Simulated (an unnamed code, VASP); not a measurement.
# Rh: VASP beside the unnamed code

File INCAR:

```
PREC = Accurate ; ENCUT = 520
EDIFF = 1E-7 ; ISMEAR = 0
SIGMA = 0.15 ; LREAL = F
LASPH = T ; NELM = 60
ALGO = Fast ; ISIF = 2
LWAVE = F ; LCHARG = T
GGA = CA ; LELF = T
LVHAR = T ; NBANDS = 38
```

The input KPOINTS:

```
regular mesh
0
Gamma
  18 18 6
```

Contents of POSCAR:

```
Rh
1.0
    2.7104000000      0.0000000000      0.0000000000
   -1.3552000000      2.3472752544      0.0000000000
    0.0000000000      0.0000000000      9.1291000000
Rh
4
Direct
    0.0000000000      0.0000000000      0.0000000000
    0.3333333333      0.6666666667      0.2500000000
    0.0000000000      0.0000000000      0.5000000000
    0.6666666667      0.3333333333      0.7500000000
```

Input for the unnamed code:

```yaml
crystal:
  lattice:
    - [2.7104, 0.0, 0.0]
    - [-1.3552, 2.3472752544, 0.0]
    - [0.0, 0.0, 9.1291]
  atoms:
    - { symbol: Rh, position: [0.0, 0.0, 0.0] }
    - { symbol: Rh, position: [0.3333333333, 0.6666666667, 0.25] }
    - { symbol: Rh, position: [0.0, 0.0, 0.5] }
    - { symbol: Rh, position: [0.6666666667, 0.3333333333, 0.75] }
basis:
  ecutwfc: 420
kpoints:
  mp_grid: { grid: [18, 18, 6] }
hamiltonian:
  xc: lda
  pseudopotentials: { kind: paw, paw: { folder: soft_1 } }
scf:
  occupations: { method: gaussian, width: 0.15 }
output:
  forces: true
  stress: true
  eigenvalues: true
```

Alike in both runs: task single point; functional LDA; k mesh 18 × 18 × 6; occupations gaussian, width 0.15 eV; no spin polarisation.

```csv
,VASP,unnamed code
version,VASP 6.6.1,unnamed code
potentials or method,"VASP PAW LDA potentials, release 64 (Rh_pv), cutoff 520 eV","scalar-relativistic, plane waves, PAW"
valence electrons in the cell,60,68
```

```tsv
	VASP	unnamed code	unnamed code less VASP
gap on the k mesh at the Fermi level (eV)	none	none	-
pressure (GPa)	-22.0	-22.6	-0.60
traceless stress, the component that is largest in VASP (GPa)	-5.82	-5.79	+0.026
```

LDA's correlation is that of Perdew and Zunger in VASP and of Perdew and Wang (1992) in the unnamed code. A gap of «none» marks a metal or a gap that the smearing closes. VASP's potentials hold 60 valence electrons a cell and the unnamed code's 68, so a difference there can come from the potentials and not from the codes.

How long it took:

|  | VASP | unnamed code |
| --- | --- | --- |
| wall time | not given | 15 s |
| run on | 1 core | 2 threads |
| processor | Intel Xeon Platinum 8259CL (Skylake/Cascade Lake) | Arm Neoverse N1 |
| launch command | `mpirun -np 1 vasp_std > vasp.out` | `dft run input.yaml --threads 2 --pin off --max-ram 4096MiB --backend cpu --events-out ev --progress --plain --runs-dir out` |

Each run was timed once on a host shared with other jobs, which can slow it. A time includes anything else that the run computed. The unnamed code was a development build. These times show the scale of the cost.
